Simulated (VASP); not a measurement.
# Ir (Fm-3m) in VASP: notebook

The runs below take Ir through relaxation of cell and atoms, single point, with r2SCAN.

Everything below comes from runs of VASP 6.6.1. Logs are shortened: lines on timing, memory, paths and dates and some standing lists are left out, and cuts for length are marked.

**1. The cell of the first run**

It takes space group Fm-3m (No. 225, cubic). The conventional cell has a = 3.854 Å, b = 3.854 Å, c = 3.854 Å, α = 90.00°, β = 90.00°, γ = 90.00°. Ir (site symmetry m-3m) has 12 Ir at 2.73 Å within 3.6 Å.

**2. Relaxation of cell and atoms, r2SCAN**

Contents of POSCAR:

```
Ir
1.0
    0.0000000000      1.9269646676      1.9269646676
    1.9269646676      0.0000000000      1.9269646676
    1.9269646676      1.9269646676      0.0000000000
Ir
1
Direct
    0.0000000000      0.0000000000      0.0000000000
```

Contents of INCAR.step1:

```
SYSTEM = Ir
  PREC = Accurate
  ENCUT = 600
  ISMEAR = 0
  SIGMA = 0.1
  LREAL = .FALSE.
  LASPH = .TRUE.
  NELM = 100
  GGA = PE
  ALGO = Normal
  EDIFF = 1E-4
  LWAVE = .TRUE.
  LCHARG = .FALSE.
```

Contents of INCAR.step2:

```
SYSTEM = Ir
  PREC = Accurate
  ENCUT = 600
  EDIFF = 1E-7
  ISMEAR = 0
  SIGMA = 0.1
  LREAL = .FALSE.
  LASPH = .TRUE.
  NELM = 100
  ALGO = Normal
  ISIF = 3
  LWAVE = .FALSE.
  LCHARG = .FALSE.
  METAGGA = R2SCAN
  LMIXTAU = .TRUE.
  IBRION = 2
  NSW = 100
  EDIFFG = -0.005
  ISTART = 1
```

Contents of KPOINTS:

```
regular mesh
0
G
  18 18 18
  0 0 0
```

Potentials or basis: VASP PAW PBE potentials, release 64 (Ir).

Command:

```bash
> cat potpaw_PBE.64/Ir/POTCAR > POTCAR
> cp INCAR.step1 INCAR
> mpirun -np 1 vasp_std > vasp.out
> cp INCAR.step2 INCAR
> mpirun -np 1 vasp_std > vasp.out
```

OUTCAR:

```text
SYSTEM = Ir
   PREC = Accurate
   ENCUT = 600
   EDIFF = 1E-7
   ISMEAR = 0
   LREAL = .FALSE.
   LASPH = .TRUE.
   NELM = 100
   ISIF = 3
   METAGGA = R2SCAN
   IBRION = 2
   NSW = 100
   EDIFFG = -0.005
   ISTART = 1

 ion  position               nearest neighbor table
   1  0.000  0.000  0.000-

  LATTYP: Found a face centered cubic cell.
 ALAT       =     3.8539293352

  Lattice vectors:

 A1 = (   0.0000000000,   1.9269646676,   1.9269646676)
 A2 = (   1.9269646676,   0.0000000000,   1.9269646676)
 A3 = (   1.9269646676,   1.9269646676,   0.0000000000)

Analysis of symmetry for initial positions (statically):
=====================================================================
 Subroutine PRICEL returns:
 Original cell was already a primitive cell.

 Routine SETGRP: Setting up the symmetry group for a
 face centered cubic supercell.

 Subroutine GETGRP returns: Found 48 space group operations
 (whereof 48 operations were pure point group operations)
 out of a pool of 48 trial point group operations.

The static configuration has the point symmetry O_h .

Analysis of symmetry for dynamics (positions and initial velocities):
=====================================================================
 Subroutine PRICEL returns:
 Original cell was already a primitive cell.

 Routine SETGRP: Setting up the symmetry group for a
 face centered cubic supercell.

 Subroutine GETGRP returns: Found 48 space group operations
 (whereof 48 operations were pure point group operations)
 out of a pool of 48 trial point group operations.

The dynamic configuration has the point symmetry O_h .

 Subroutine INISYM returns: Found 48 space group operations
 (whereof 48 operations are pure point group operations),
 and found     1 'primitive' translations

----------------------------------------------------------------------------------------

                                     Primitive cell

  volume of cell :      14.3104

  direct lattice vectors                    reciprocal lattice vectors
     0.000000000  1.926964668  1.926964668    -0.259475437  0.259475437  0.259475437
     1.926964668  0.000000000  1.926964668     0.259475437 -0.259475437  0.259475437
     1.926964668  1.926964668  0.000000000     0.259475437  0.259475437 -0.259475437

  length of vectors
     2.725139567  2.725139567  2.725139567     0.449424641  0.449424641  0.449424641

  position of ions in fractional coordinates (direct lattice)
     0.000000000  0.000000000  0.000000000

  ion indices of the primitive-cell ions
   primitive index   ion index
                 1           1

----------------------------------------------------------------------------------------

 KPOINTS: regular mesh

Automatic generation of k-mesh.
 Grid dimensions read from file:
 generate k-points for:   18   18   18

 Generating k-lattice:

  Cartesian coordinates                     Fractional coordinates (reciprocal lattice)
    -0.014415302  0.014415302  0.014415302     0.055555556  0.000000000  0.000000000
     0.014415302 -0.014415302  0.014415302     0.000000000  0.055555556  0.000000000
     0.014415302  0.014415302 -0.014415302     0.000000000  0.000000000  0.055555556

  Length of vectors
     0.024968036  0.024968036  0.024968036

  Shift w.r.t. Gamma in fractional coordinates (k-lattice)
     0.000000000  0.000000000  0.000000000

 Subroutine IBZKPT returns following result:
 ===========================================

 Found    195 irreducible k-points:

 Following reciprocal coordinates:
            Coordinates               Weight
  0.000000  0.000000  0.000000      1.000000
  0.055556  0.000000  0.000000      8.000000
  0.111111  0.000000  0.000000      8.000000
  0.166667  0.000000  0.000000      8.000000
  0.222222  0.000000  0.000000      8.000000
  0.277778  0.000000  0.000000      8.000000
[... 16 lines left out ...]
 -0.277778  0.055556  0.000000     24.000000
 -0.222222  0.055556  0.000000     24.000000
 [... further k-points ...]
   k-points           NKPTS =    195   k-points in BZ     NKDIM =    195   number of bands    NBANDS=      8
   number of dos      NEDOS =    301   number of ions     NIONS =      1
   total plane-waves  NPLWV =  13824
   dimension x,y,z NGX =    24 NGY =   24 NGZ =   24
   dimension x,y,z NGXF=    48 NGYF=   48 NGZF=   48
   ions per type =               1
   NGX,Y,Z   is equivalent  to a cutoff of  14.64, 14.64, 14.64 a.u.
   NGXF,Y,Z  is equivalent  to a cutoff of  29.28, 29.28, 29.28 a.u.
 SYSTEM =  Ir
   PREC   = accura    normal or accurate (medium, high low for compatibility)
   ISTART =      1    job   : 0-new  1-cont  2-samecut
   ICHARG =      0    charge: 1-file 2-atom 10-const
   ISPIN  =      1    spin polarized calculation?
   LNONCOLLINEAR =      F non collinear calculations
   LSORBIT =      F    spin-orbit coupling
   LASPH  =      T    aspherical Exc in radial PAW
   ENCUT  =  600.0 eV  44.10 Ry    6.64 a.u.   5.44  5.44  5.44*2*pi/ulx,y,z
   NELM   =    100;   NELMIN=  2; NELMDL=  0     # of ELM steps
   EDIFF  = 0.1E-06   stopping-criterion for ELM
   LREAL  =      F    real-space projection
   EDIFFG = -.5E-02   stopping-criterion for IOM
   NSW    =    100    number of steps for IOM
   IBRION =      2    ionic relax: 0-MD 1-quasi-New 2-CG
   NFREE  =      1    steps in history (QN), initial steepest desc. (CG)
   ISIF   =      3    stress and relaxation
   ISYM   =      2    0-nonsym 1-usesym 2-fastsym
   POTIM  = 0.5000    time-step for ionic-motion
   TEBEG  =    0.0;   TEEND  =   0.0 temperature during run
   PSTRESS=    0.0 pullay stress
   NELECT =       9.0000    total number of electrons
   NUPDOWN=      -1.0000    fix difference up-down
   EMIN   =  10.00;   EMAX   =-10.00  energy-range for DOS
   EFERMI =   0.00;   METHOD = LEGACY
   ISMEAR =     0;   SIGMA  =   0.10  broadening in eV -4-tet -1-fermi 0-gaus
   EFERMI_NEDOS =   21; number of points for ismear=-14 and -15
   IALGO  =     38    algorithm
   IMIX   =      4    mixing-type and parameters
     AMIX     =   0.40;   BMIX     =  1.00
     AMIX_MAG =   1.60;   BMIX_MAG =  1.00
  volume/ion in A,a.u.               =      14.31        96.57
  Fermi-wavevector in a.u.,A,eV,Ry     =   1.402615  2.650559 26.767147  1.967330
  Thomas-Fermi vector in A             =   2.525359
   LORBIT       =      0    0 simple, 1 ext, 2 COOP (PROOUT), +10 PAW based schemes
   METAGGA = R2SCAN    functional components
   LHFCALC =     F    Hartree Fock is set to
   AEXX    =    0.0000 exact exchange contribution
   IVDW    =     0    specifies the selected vdW correction
   LEPSILON=     F    determine dielectric tensor
   LRPA    =     F    only Hartree local field effects (RPA)
 conjugate gradient relaxation of ions
 non-spin polarized calculation
 Gauss-broadening in eV      SIGMA  =   0.10
  energy-cutoff  :      600.00
  volume of cell :       14.31
 maximum number of plane-waves:       531
 NGX is ok and might be reduce to    24

--------------------------------------- Ionic step        1  -------------------------------------------

 number of electron       9.0000000 magnetization

 Free energy of the ion-electron system (eV)
  ---------------------------------------------------
  ext. energy  EPLUGINS =         0.00000000
  ---------------------------------------------------
  free energy    TOTEN  =       -52.37027409 eV

  energy without entropy =      -52.36521696  energy(sigma->0) =      -52.36774552

------------------------ aborting loop because EDIFF is reached ----------------------------------------

  FORCE on cell =-STRESS in cart. coord.  units (eV):
  Direction    XX          YY          ZZ          XY          YZ          ZX
  --------------------------------------------------------------------------------------
  -------------------------------------------------------------------------------------
  Total       -0.0345482     -0.0345482     -0.0345482      0.0000000      0.0000000      0.0000000
  in kB       -3.8679852     -3.8679852     -3.8679852      0.0000000      0.0000000      0.0000000
  external PRESSURE =      -3.8679852 kB  Pullay stress =       0.0000000 kB
[... 55 lines left out ...]
  energy  without entropy=      -52.3650326859  energy(sigma->0) =      -52.36753364

--------------------------------------- Ionic step        3  -------------------------------------------

 number of electron       9.0000000 magnetization

 Free energy of the ion-electron system (eV)
  ---------------------------------------------------
  ext. energy  EPLUGINS =         0.00000000
  ---------------------------------------------------
  free energy    TOTEN  =       -52.37029410 eV

  energy without entropy =      -52.36524908  energy(sigma->0) =      -52.36777159

 E-fermi :  10.0411     XC(G=0): -15.2562

 val. band max:       10.0295244486   @ k =   0.3333   0.1111   0.0556
 cond. band min:      10.0442763540   @ k =   0.5000   0.2222   0.1111
 fundamental gap:      0.0147519054
 Fermi energy:        10.0410890308

 k-point     1 :       0.0000    0.0000    0.0000
  band No.  band energies     occupation
      1      -1.4174      2.00000
      2       6.0605      2.00000
      3       6.0605      2.00000
      4       6.0605      2.00000
      5       8.7260      2.00000
      6       8.7260      2.00000
      7      25.1202      0.00000
      8      30.9207      0.00000
[... 243 lines left out ...]
 k-point    24 :      -0.2222    0.0556    0.0000
  band No.  band energies     occupation
      1       0.8715      2.00000
      2       5.3715      2.00000
      3       6.5072      2.00000
      4       6.6023      2.00000
      5       8.4635      2.00000
      6       9.3406      2.00000
      7      24.9572      0.00000
      8      27.7118      0.00000

 [... further k-points ...]

------------------------ aborting loop because EDIFF is reached ----------------------------------------

  FORCE on cell =-STRESS in cart. coord.  units (eV):
  Direction    XX          YY          ZZ          XY          YZ          ZX
  --------------------------------------------------------------------------------------
  -------------------------------------------------------------------------------------
  Total        0.0029773      0.0029773      0.0029773      0.0000000      0.0000000      0.0000000
  in kB        0.3337029      0.3337029      0.3337029      0.0000000      0.0000000      0.0000000
  external PRESSURE =       0.3337029 kB  Pullay stress =       0.0000000 kB
[... 16 lines left out ...]
  FREE ENERGIE OF THE ION-ELECTRON SYSTEM (eV)
  ---------------------------------------------------
  free  energy   TOTEN  =       -52.3702940997 eV

  energy  without entropy=      -52.3652490768  energy(sigma->0) =      -52.36777159

 reached required accuracy - stopping structural energy minimisation
```

Run time: 77 s. Hardware: 1 thread of Intel Xeon 6975P-C (Granite Rapids), shared host; peak memory 0.17 GiB.

Results:

```yaml
Free_energy: -52.3703 eV
Relaxed_volume: 14.29 Å³/atom
Relaxed_cell: a = 2.724 Å, b = 2.724 Å, c = 2.724 Å, α = 60.00°, β = 60.00°, γ = 60.00°
Space_group_after_relaxing_to_0.1_Å: Fm-3m (No. 225)
Energy_gained_by_relaxing: 0.0 meV/atom
Ionic_steps: 3
Pressure_after_relaxing: 0.0 GPa
Band_gap_on_the_k_mesh: zero (an odd number of electrons rules out a gap without spin polarisation)
```

Final structure:
```
Ir
1.0
     0.00000    1.92626    1.92626
     1.92626    0.00000    1.92626
     1.92626    1.92626    0.00000
Ir
1
Cartesian
  0.0000 0.0000 0.0000
```

Caveat: the PAW data sets were made with another functional, which shifts forces and pressure a little; spin-orbit coupling is left out, which moves the levels of the heavy elements.

**3. Single point, r2SCAN**

This run uses another cell than the first one, of 12.82 Å³/atom.

Contents of POSCAR:

```
Ir
1.0
    0.0000000000      1.8575644670      1.8575644670
    1.8575644670      0.0000000000      1.8575644670
    1.8575644670      1.8575644670      0.0000000000
Ir
1
Direct
    0.0000000000      0.0000000000      0.0000000000
```

Contents of INCAR.step1:

```
SYSTEM = Ir
  PREC = Accurate
  ENCUT = 520
  ISMEAR = 0
  SIGMA = 0.1
  LREAL = .False.
  LASPH = .True.
  NELM = 100
  NBANDS = 10
  GGA = PE
  ALGO = Normal
  EDIFF = 1E-4
  LWAVE = .True.
  LCHARG = .False.
```

Contents of INCAR.step2:

```
SYSTEM = Ir
  PREC = Accurate
  ENCUT = 520
  EDIFF = 1E-6
  ISMEAR = 0
  SIGMA = 0.1
  LREAL = .False.
  LASPH = .True.
  NELM = 100
  ALGO = Normal
  ISIF = 2
  LWAVE = .False.
  LCHARG = .False.
  METAGGA = R2SCAN
  LMIXTAU = .True.
  NBANDS = 10
  ISTART = 1
```

Contents of KPOINTS:

```
regular mesh
0
Gamma
  18 18 18
  0 0 0
```

Potentials or basis: VASP PAW PBE potentials, release 64 (Ir).

Command:

```bash
> cat potpaw_PBE.64/Ir/POTCAR > POTCAR
> cp INCAR.step1 INCAR
> mpirun -np 1 vasp_std > vasp.out
> cp INCAR.step2 INCAR
> mpirun -np 1 vasp_std > vasp.out
```

It took 96 s on 1 thread of Intel Xeon Platinum 8375C at 2.90GHz (Ice Lake), shared host; peak memory 0.15 GiB.

Results (log left out):

- Free energy: -52.1459 eV
- Pressure: 54.4 GPa
- Band gap on the k mesh: zero (an odd number of electrons rules out a gap without spin polarisation)

Levels at points of the mesh, in eV from the Fermi level:
| k point | band 2 | band 3 | band 4 | band 5 | band 6 | band 7 |
| --- | --- | --- | --- | --- | --- | --- |
| (0.00, 0.00, 0.00) | -4.72 | -4.72 | -4.72 | -1.53 | -1.53 | 14.78 |
| (0.50, 0.00, 0.00) | -4.90 | -4.90 | -1.00 | 1.07 | 1.07 | 8.73 |
| (0.50, 0.50, 0.00) | -8.89 | 0.98 | 1.77 | 1.81 | 1.81 | 12.51 |

Caveat: the cell stands under pressure; the PAW data sets were made with another functional, which shifts forces and pressure a little; spin-orbit coupling is left out, which moves the levels of the heavy elements.
